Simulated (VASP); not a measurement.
Here is a VASP 6.6.1 calculation.

Contents of INCAR:

```
SYSTEM = HCl
PREC = Accurate
ENCUT = 520
EDIFF = 1E-6
ISMEAR = 0
SIGMA = 0.15
LREAL = .FALSE.
LASPH = .TRUE.
NELM = 100
ALGO = Fast
ISIF = 2
LWAVE = .FALSE.
LCHARG = .FALSE.
GGA = PE
IVDW = 12
NBANDS = 11
```

Contents of KPOINTS:

```
Automatic mesh
0
G
  16 16 16
  0 0 0
```

The input POSCAR:

```
HCl
1.0
    0.0000000000      2.7375000000      2.7375000000
    2.7375000000      0.0000000000      2.7375000000
    2.7375000000      2.7375000000      0.0000000000
H Cl
1 1
Direct
    0.0159817352      0.0159817352     -0.0159817352
    0.5000000000      0.5000000000      0.5000000000
```

Potentials or basis: VASP PAW PBE potentials, release 64 (H, Cl).

The run is started by

```sh
$ cat potpaw_PBE.64/H/POTCAR potpaw_PBE.64/Cl/POTCAR > POTCAR
$ mpirun -np 1 vasp_std > vasp.out
```

Question: What does it give for the band gap on the k mesh?

Answer: Zero (bands 4 and 5 overlap by 0.07 eV).

Question: Predict the dispersion energy per atom.

Answer: -0.102 eV.

Forces in eV/Å, atoms in the order of the input:
```
H    0.000  0.000  0.328
Cl   0.000  0.000 -0.328
```

Caveat: the cell differs from its parent crystal (all H atoms moved +0.087 Å, as atom 1 along Cartesian [0 0 1]); the cell stands under tension.

The PBE+D3(BJ) single point behind this (2 atoms in its input) took 70 s on one MPI rank of Intel Xeon 6975P-C (Granite Rapids). The host was shared with other jobs, which can slow a run.
